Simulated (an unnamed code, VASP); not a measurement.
**Si3B2: VASP beside the unnamed code**

```
Si B
1.0
     5.26136    0.00000    0.00000
     0.00000    5.26136    0.00000
     0.00000    0.00000    4.15331
Si B
6 4
Direct
  0.00000 0.00000 0.00000
  0.50000 0.50000 0.00000
  0.32517 0.82517 0.50000
  0.17483 0.32517 0.50000
  0.67483 0.17483 0.50000
  0.82517 0.67483 0.50000
  0.38667 0.88667 0.00000
  0.11333 0.38667 0.00000
  0.61333 0.11333 0.00000
  0.88667 0.61333 0.00000
```

Alike in both runs: functional PBE; k mesh 8 × 8 × 10; occupations gaussian, width 0.1 eV; no spin polarisation.

The unnamed code relaxed the structure, and its values are those at the end. VASP's run is a single point on that final structure, the one shown.

|  | VASP | unnamed code |
| --- | --- | --- |
| version | VASP 6.6.1 | unnamed code |
| potentials or method | VASP PAW PBE potentials, release 64 (Si, B) | scalar-relativistic, plane waves, PAW |
| plane-wave cutoff (eV) | 520 | 420 |
| valence electrons in the cell | 36 | 36 |

|  | VASP | unnamed code | unnamed code less VASP |
| --- | --- | --- | --- |
| gap on the k mesh at the Fermi level (eV) | none | none | - |
| pressure (GPa) | 0.0 | 0.0 | +0.04 |
| rms of the force components (eV/Å) | 0.004 | 0.004 | -0.0001 |

A gap of «none» marks a metal or a gap that the smearing closes.

How long it took:

- unnamed code: 66 s of wall time on 1 thread of an Arm Neoverse V2, started by `dft run input.yaml --threads 1 --pin off --max-ram 2560MiB --backend cpu --events-out ev --progress --plain --runs-dir out`.

Each time is that of a single run on a host shared with other jobs, which can slow it. The unnamed code's time covers its whole relaxation, of 4 steps. The unnamed code was a development build. These times show the scale of the cost.
